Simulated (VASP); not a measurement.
A run of VASP 6.6.1 is set up as follows.

Contents of INCAR:

```
SYSTEM = CsNdBr4
PREC     = Accurate       ! precision mode
ENCUT    = 600            ! plane-wave cutoff, eV
EDIFF    = 1E-6           ! SCF threshold, eV
ISMEAR   = 0              ! smearing method
SIGMA    = 0.1            ! smearing width, eV
LREAL    = .FALSE.        ! projectors in reciprocal space
LASPH    = .TRUE.         ! aspherical terms in the spheres
NELM     = 200            ! most SCF steps
ALGO     = Normal         ! electronic algorithm
ISIF     = 2              ! what is computed and relaxed
LWAVE    = .FALSE.        ! write WAVECAR
LCHARG   = .TRUE.         ! write CHGCAR
GGA      = PE             ! functional
LELF     = .TRUE.         ! ELF
LVHAR    = .TRUE.       
NBANDS   = 34             ! bands
GGA_COMPAT= .FALSE.      
LMAXMIX  = 6              ! l up to which the mixer works
```

KPOINTS

```
regular mesh
0
G
  4 4 4
  0 0 0
```

Contents of POSCAR:

```
CsNdBr4
1.0
    0.0000000000      4.7128269900      4.7128269900
    4.7128269900      0.0000000000      4.7128269900
    4.7128269900      4.7128269900      0.0000000000
Cs Nd Br
1 1 4
Direct
    0.2500000000      0.2500000000      0.2500000000
    0.7500000000      0.7500000000      0.7500000000
    0.9046203500      0.9046203500      0.9046203500
    0.9046203500      0.9046203500      0.2861389600
    0.9046203500      0.2861389600      0.9046203500
    0.2861389600      0.9046203500      0.9046203500
```

Potentials or basis: VASP PAW PBE potentials, release 64 (Cs_sv, Nd, Br).

Launch:

```bash
$ cat potpaw_PBE.64/Cs_sv/POTCAR potpaw_PBE.64/Nd/POTCAR potpaw_PBE.64/Br/POTCAR > POTCAR
$ mpirun -np 1 vasp_std > vasp.out
```

Question: Estimate the largest force.

Answer: 6.570 eV/Å.

Question: Predict the pressure.

Answer: 21.2 GPa.

Question: What does it give for the band gap on the k mesh?

Answer: Zero (an odd number of electrons rules out a gap without spin polarisation).

Forces on the atoms (eV/Å):
```
Cs   0.000  0.000  0.000
Nd   0.000  0.000  0.000
Br  -3.793 -3.793 -3.793
Br   3.793  3.793 -3.793
Br   3.793 -3.793  3.793
Br  -3.793  3.793  3.793
```

Caveat: the cell stands under pressure; spin-orbit coupling is left out, which moves the levels of the heavy elements; an odd number of electrons without spin polarisation forces a metal; a magnetic or distorted state may lie lower; the run has no spin polarisation; semilocal functionals describe open f shells poorly, which spoils levels, moments and volumes. Spin polarisation is off, so any magnetic state and its effect on volume and gap are missing.

Cost: the PBE single point behind this (6 atoms in its input) took 75 s of wall time on one MPI rank of Intel Xeon 6975P-C (Granite Rapids). The host was shared, so the time is rough.
